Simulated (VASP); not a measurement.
# Y2CdO4 (P4/mmm) in VASP: single point with PBE

Aim: the single point of Y2CdO4 with PBE.

Everything below comes from runs of VASP 6.6.1. Logs are shortened: lines on timing, memory, paths and dates and some standing lists are left out, and cuts for length are marked.

**1. The cell of the first run**

It takes space group P4/mmm (No. 123, tetragonal). The conventional cell has a = 5.687 Å, b = 5.687 Å, c = 3.075 Å, α = 90.00°, β = 90.00°, γ = 90.00°. Within 3.3 Å of Y (site symmetry mmm) lie 8 O at 2.53 Å and 2 Y at 3.08 Å and 4 Cd at 3.23 Å. Within 2.8 Å of Cd (site symmetry 4/mmm) lie 4 O at 2.10 Å. O (site symmetry m2m) has 1 Cd at 2.10 Å and 4 Y at 2.53 Å and 2 O at 2.72 Å within 2.8 Å.

The cell was generated, and may not be a known phase.

**2. Single point, PBE**

The input, INCAR:

```
ALGO     = Normal         # electronic algorithm
EDIFF    = 1E-6           # SCF threshold, eV
ENCUT    = 600            # plane-wave cutoff, eV
GGA      = PE             # functional
GGA_COMPAT= False        
ISIF     = 2              # what is computed and relaxed
ISMEAR   = 0              # smearing method
LASPH    = True           # aspherical terms in the spheres
LCHARG   = True           # write CHGCAR
LELF     = True           # ELF
LREAL    = False          # projectors in reciprocal space
LVHAR    = True         
LWAVE    = False          # write WAVECAR
NBANDS   = 38             # bands
NELM     = 120            # most SCF steps
PREC     = Accurate       # precision mode
SIGMA    = 0.15           # smearing width, eV
```

The input, KPOINTS:

```
k-points
0
Gamma
  2 2 3
```

The input, POSCAR:

```
Y2CdO4
1.0
    5.6871105939      0.0000000000      0.0000000000
    0.0000000000      5.6871105939      0.0000000000
    0.0000000000      0.0000000000      3.0754819203
Y Cd O
2 1 4
Direct
    0.0000000000      0.5000000000      0.5000000000
    0.5000000000      0.0000000000      0.5000000000
    0.0000000000      0.0000000000      0.0000000000
    0.2607567431      0.2607567431      0.0000000000
    0.7392432569      0.2607567431      0.0000000000
    0.7392432569      0.7392432569      0.0000000000
    0.2607567431      0.7392432569      0.0000000000
```

Potentials or basis: VASP PAW PBE potentials, release 64 (Y_sv, Cd, O).

Command:

```console
cat potpaw_PBE.64/Y_sv/POTCAR potpaw_PBE.64/Cd/POTCAR potpaw_PBE.64/O/POTCAR > POTCAR
mpirun -np 1 vasp_std > vasp.out
```

OUTCAR:

```text
EDIFF = 1E-6
   ENCUT = 600
   GGA = PE
   ISIF = 2
   ISMEAR = 0
   LASPH = True
   LREAL = False
   NELM = 120
   PREC = Accurate

 ion  position               nearest neighbor table
   1  0.000  0.500  0.500-   4 2.53   5 2.53   6 2.53   7 2.53   4 2.53   5 2.53   6 2.53   7 2.53
                             3 3.23   3 3.23   3 3.23   3 3.23   2 4.02   2 4.02   2 4.02   2 4.02
   2  0.500  0.000  0.500-   4 2.53   5 2.53   6 2.53   7 2.53   4 2.53   5 2.53   6 2.53   7 2.53
                             3 3.23   3 3.23   3 3.23   3 3.23   1 4.02   1 4.02   1 4.02   1 4.02
   3  0.000  0.000  0.000-   4 2.10   5 2.10   6 2.10   7 2.10   1 3.23   2 3.23   1 3.23   2 3.23
                             1 3.23   1 3.23   2 3.23   2 3.23
   4  0.261  0.261  0.000-   3 2.10   2 2.53   1 2.53   1 2.53   2 2.53
   5  0.739  0.261  0.000-   3 2.10   2 2.53   1 2.53   1 2.53   2 2.53
   6  0.739  0.739  0.000-   3 2.10   2 2.53   1 2.53   1 2.53   2 2.53
   7  0.261  0.739  0.000-   3 2.10   2 2.53   1 2.53   1 2.53   2 2.53

  LATTYP: Found a simple tetragonal cell.
 ALAT       =     5.6871105939
 C/A-ratio  =     0.5407810996

  Lattice vectors:

 A1 = (   5.6871105939,   0.0000000000,   0.0000000000)
 A2 = (   0.0000000000,   5.6871105939,   0.0000000000)
 A3 = (   0.0000000000,   0.0000000000,   3.0754819203)

Analysis of symmetry for initial positions (statically):
=====================================================================
 Subroutine PRICEL returns:
 Original cell was already a primitive cell.

 Routine SETGRP: Setting up the symmetry group for a
 simple tetragonal supercell.

 Subroutine GETGRP returns: Found 16 space group operations
 (whereof 16 operations were pure point group operations)
 out of a pool of 16 trial point group operations.

The static configuration has the point symmetry D_4h.

Analysis of symmetry for dynamics (positions and initial velocities):
=====================================================================
 Subroutine PRICEL returns:
 Original cell was already a primitive cell.

 Routine SETGRP: Setting up the symmetry group for a
 simple tetragonal supercell.

 Subroutine GETGRP returns: Found 16 space group operations
 (whereof 16 operations were pure point group operations)
 out of a pool of 16 trial point group operations.

The dynamic configuration has the point symmetry D_4h.

 Subroutine INISYM returns: Found 16 space group operations
 (whereof 16 operations are pure point group operations),
 and found     1 'primitive' translations

----------------------------------------------------------------------------------------

                                     Primitive cell

  volume of cell :      99.4710

  direct lattice vectors                    reciprocal lattice vectors
     5.687110594  0.000000000  0.000000000     0.175836215  0.000000000  0.000000000
     0.000000000  5.687110594  0.000000000     0.000000000  0.175836215  0.000000000
     0.000000000  0.000000000  3.075481920     0.000000000  0.000000000  0.325152293

  length of vectors
     5.687110594  5.687110594  3.075481920     0.175836215  0.175836215  0.325152293

  position of ions in fractional coordinates (direct lattice)
     0.000000000  0.500000000  0.500000000
     0.500000000  0.000000000  0.500000000
     0.000000000  0.000000000  0.000000000
     0.260756743  0.260756743  0.000000000
     0.739243257  0.260756743  0.000000000
     0.739243257  0.739243257  0.000000000
     0.260756743  0.739243257  0.000000000

  ion indices of the primitive-cell ions
   primitive index   ion index
                 1           1
                 2           2
                 3           3
                 4           4
                 5           5
                 6           6
                 7           7

----------------------------------------------------------------------------------------

 KPOINTS: k-points

Automatic generation of k-mesh.
 Grid dimensions read from file:
 generate k-points for:    2    2    3

 Generating k-lattice:

  Cartesian coordinates                     Fractional coordinates (reciprocal lattice)
     0.087918107  0.000000000  0.000000000     0.500000000  0.000000000  0.000000000
     0.000000000  0.087918107  0.000000000     0.000000000  0.500000000  0.000000000
     0.000000000  0.000000000  0.108384098     0.000000000  0.000000000  0.333333333

  Length of vectors
     0.087918107  0.087918107  0.108384098

  Shift w.r.t. Gamma in fractional coordinates (k-lattice)
     0.000000000  0.000000000  0.000000000

 Subroutine IBZKPT returns following result:
 ===========================================

 Found      6 irreducible k-points:

 Following reciprocal coordinates:
            Coordinates               Weight
  0.000000  0.000000  0.000000      1.000000
  0.500000  0.000000  0.000000      2.000000
  0.500000  0.500000  0.000000      1.000000
  0.000000  0.000000  0.333333      2.000000
  0.500000  0.000000  0.333333      4.000000
  0.500000  0.500000  0.333333      2.000000
   k-points           NKPTS =      6   k-points in BZ     NKDIM =      6   number of bands    NBANDS=     38
   number of dos      NEDOS =    301   number of ions     NIONS =      7
   total plane-waves  NPLWV =  64512
   dimension x,y,z NGX =    48 NGY =   48 NGZ =   28
   dimension x,y,z NGXF=    96 NGYF=   96 NGZF=   56
   ions per type =               2   1   4
   NGX,Y,Z   is equivalent  to a cutoff of  14.03, 14.03, 15.14 a.u.
   NGXF,Y,Z  is equivalent  to a cutoff of  28.06, 28.06, 30.27 a.u.
 SYSTEM =  unknown system
   PREC   = accura    normal or accurate (medium, high low for compatibility)
   ISTART =      0    job   : 0-new  1-cont  2-samecut
   ICHARG =      2    charge: 1-file 2-atom 10-const
   ISPIN  =      1    spin polarized calculation?
   LNONCOLLINEAR =      F non collinear calculations
   LSORBIT =      F    spin-orbit coupling
   LASPH  =      T    aspherical Exc in radial PAW
   ENCUT  =  600.0 eV  44.10 Ry    6.64 a.u.  11.36 11.36  6.14*2*pi/ulx,y,z
   NELM   =    120;   NELMIN=  2; NELMDL= -5     # of ELM steps
   EDIFF  = 0.1E-05   stopping-criterion for ELM
   LREAL  =      F    real-space projection
   EDIFFG = 0.1E-04   stopping-criterion for IOM
   NSW    =      0    number of steps for IOM
   IBRION =     -1    ionic relax: 0-MD 1-quasi-New 2-CG
   NFREE  =      0    steps in history (QN), initial steepest desc. (CG)
   ISIF   =      2    stress and relaxation
   ISYM   =      2    0-nonsym 1-usesym 2-fastsym
   POTIM  = 0.5000    time-step for ionic-motion
   TEBEG  =    0.0;   TEEND  =   0.0 temperature during run
   PSTRESS=    0.0 pullay stress
   NELECT =      58.0000    total number of electrons
   NUPDOWN=      -1.0000    fix difference up-down
   EMIN   =  10.00;   EMAX   =-10.00  energy-range for DOS
   EFERMI =   0.00;   METHOD = LEGACY
   ISMEAR =     0;   SIGMA  =   0.15  broadening in eV -4-tet -1-fermi 0-gaus
   EFERMI_NEDOS =   21; number of points for ismear=-14 and -15
   IALGO  =     38    algorithm
   IMIX   =      4    mixing-type and parameters
     AMIX     =   0.40;   BMIX     =  1.00
     AMIX_MAG =   1.60;   BMIX_MAG =  1.00
  volume/ion in A,a.u.               =      14.21        95.89
  Fermi-wavevector in a.u.,A,eV,Ry     =   1.367683  2.584545 25.450455  1.870556
  Thomas-Fermi vector in A             =   2.493713
   LORBIT       =      0    0 simple, 1 ext, 2 COOP (PROOUT), +10 PAW based schemes
   GGA     = PE    functional components
   LHFCALC =     F    Hartree Fock is set to
   AEXX    =    0.0000 exact exchange contribution
   IVDW    =     0    specifies the selected vdW correction
   LEPSILON=     F    determine dielectric tensor
   LRPA    =     F    only Hartree local field effects (RPA)
 non-spin polarized calculation
 Gauss-broadening in eV      SIGMA  =   0.15
  energy-cutoff  :      600.00
  volume of cell :       99.47
 maximum number of plane-waves:      3332
 NGX is ok and might be reduce to    48

 number of electron      58.0000018 magnetization

 Free energy of the ion-electron system (eV)
  ---------------------------------------------------
  ext. energy  EPLUGINS =         0.00000000
  ---------------------------------------------------
  free energy    TOTEN  =       -48.44487073 eV

  energy without entropy =      -48.42679439  energy(sigma->0) =      -48.43583256

 E-fermi :   3.7699     XC(G=0): -10.7654

 val. band max:        3.7496230046   @ k =   0.0000   0.0000   0.3333
 cond. band min:       4.4289709297   @ k =   0.0000   0.0000   0.3333
 fundamental gap:      0.6793479251
 Fermi energy:         3.7699216225

 k-point     1 :       0.0000    0.0000    0.0000
  band No.  band energies     occupation
      1     -39.1885      2.00000
      2     -39.1749      2.00000
      3     -19.4342      2.00000
      4     -19.4342      2.00000
      5     -19.0471      2.00000
      6     -19.0471      2.00000
[... 30 lines left out ...]
     37       8.5779      0.00000
     38       9.8592      0.00000

 k-point     2 :       0.5000    0.0000    0.0000
  band No.  band energies     occupation
      1     -39.1817      2.00000
      2     -39.1815      2.00000
      3     -19.3833      2.00000
      4     -19.3597      2.00000
      5     -19.1388      2.00000
      6     -19.1346      2.00000
[... 30 lines left out ...]
     37       9.0011      0.00000
     38       9.1021      0.00000

 k-point     3 :       0.5000    0.5000    0.0000
  band No.  band energies     occupation
      1     -39.1815      2.00000
      2     -39.1815      2.00000
      3     -19.5501      2.00000
      4     -19.3055      2.00000
      5     -19.1943      2.00000
      6     -18.9591      2.00000
[... 30 lines left out ...]
     37       8.3915      0.00000
     38       8.8540      0.00000

 k-point     4 :       0.0000    0.0000    0.3333
  band No.  band energies     occupation
      1     -39.0903      2.00000
      2     -39.0792      2.00000
      3     -19.7052      2.00000
      4     -19.4980      2.00000
      5     -19.1842      2.00000
      6     -19.1842      2.00000
[... 30 lines left out ...]
     37       8.7308      0.00000
     38       9.5490      0.00000

 k-point     5 :       0.5000    0.0000    0.3333
  band No.  band energies     occupation
      1     -39.0847      2.00000
      2     -39.0847      2.00000
      3     -19.6086      2.00000
      4     -19.5998      2.00000
      5     -19.1582      2.00000
      6     -19.1547      2.00000
[... 30 lines left out ...]
     37       8.4852      0.00000
     38       8.9298      0.00000

 k-point     6 :       0.5000    0.5000    0.3333
  band No.  band energies     occupation
      1     -39.0847      2.00000
      2     -39.0847      2.00000
      3     -19.5940      2.00000
      4     -19.5940      2.00000
      5     -19.2573      2.00000
      6     -19.0625      2.00000
[... 30 lines left out ...]
     37       9.1332      0.00000
     38       9.2829      0.00000

------------------------ aborting loop because EDIFF is reached ----------------------------------------

  FORCE on cell =-STRESS in cart. coord.  units (eV):
  Direction    XX          YY          ZZ          XY          YZ          ZX
  --------------------------------------------------------------------------------------
  -------------------------------------------------------------------------------------
  Total        0.4647668      0.4647668     -0.2275482      0.0000000      0.0000000      0.0000000
  in kB        7.4859891      7.4859891     -3.6651142      0.0000000      0.0000000      0.0000000
  external PRESSURE =       3.7689547 kB  Pullay stress =       0.0000000 kB

 VOLUME and BASIS-vectors are now :
 -----------------------------------------------------------------------------
  energy-cutoff  :      600.00
  volume of cell :       99.47
      direct lattice vectors                 reciprocal lattice vectors
     5.687110594  0.000000000  0.000000000     0.175836215  0.000000000  0.000000000
     0.000000000  5.687110594  0.000000000     0.000000000  0.175836215  0.000000000
     0.000000000  0.000000000  3.075481920     0.000000000  0.000000000  0.325152293

 POSITION                                       TOTAL-FORCE (eV/Angst)
 -----------------------------------------------------------------------------------
      0.00000      2.84356      1.53774        -0.000000     -0.000000      0.000000
      2.84356      0.00000      1.53774        -0.000000     -0.000000      0.000000
      0.00000      0.00000      0.00000        -0.000000     -0.000000      0.000000
      1.48295      1.48295      0.00000         0.122194      0.122194     -0.000000
      4.20416      1.48295      0.00000        -0.122194      0.122194      0.000000
      4.20416      4.20416      0.00000        -0.122194     -0.122194      0.000000
      1.48295      4.20416      0.00000         0.122194     -0.122194     -0.000000
 -----------------------------------------------------------------------------------
    total drift:                                0.000000     -0.000000     -0.000000

  FREE ENERGIE OF THE ION-ELECTRON SYSTEM (eV)
  ---------------------------------------------------
  free  energy   TOTEN  =       -48.4448707293 eV

  energy  without entropy=      -48.4267943891  energy(sigma->0) =      -48.43583256
```

Run time: 63 s. Hardware: 1 thread of Intel Xeon 8481C, shared host; peak memory 0.26 GiB.

Results:

* Free energy: -48.4449 eV
* Pressure: 0.4 GPa
* Largest force: 0.173 eV/Å
* Band gap on the k mesh: zero (bands 29 and 30 overlap by 0.09 eV)

Forces in eV/Å, atoms in the order of the input:
```
Y    0.000  0.000  0.000
Y    0.000  0.000  0.000
Cd   0.000  0.000  0.000
O    0.122  0.122  0.000
O   -0.122  0.122  0.000
O   -0.122 -0.122  0.000
O    0.122 -0.122  0.000
```

Levels at points of the mesh, in eV from the Fermi level:
```tsv
k point	band 27	band 28	band 29	band 30	band 31	band 32
(0.00, 0.00, 0.00)	-2.01	-1.86	-0.31	-0.11	1.35	2.04
(0.50, 0.00, 0.00)	-2.12	-2.05	-0.68	0.82	0.86	2.68
(0.50, 0.50, 0.00)	-1.86	-1.86	-1.84	1.01	1.01	2.89
```

Caveat: the k points lie up to 0.68 Å⁻¹ apart; semilocal functionals underestimate gaps, and a narrow one can read as zero.

The gap in the log of VASP goes by the Fermi energy; the results here count the filled bands.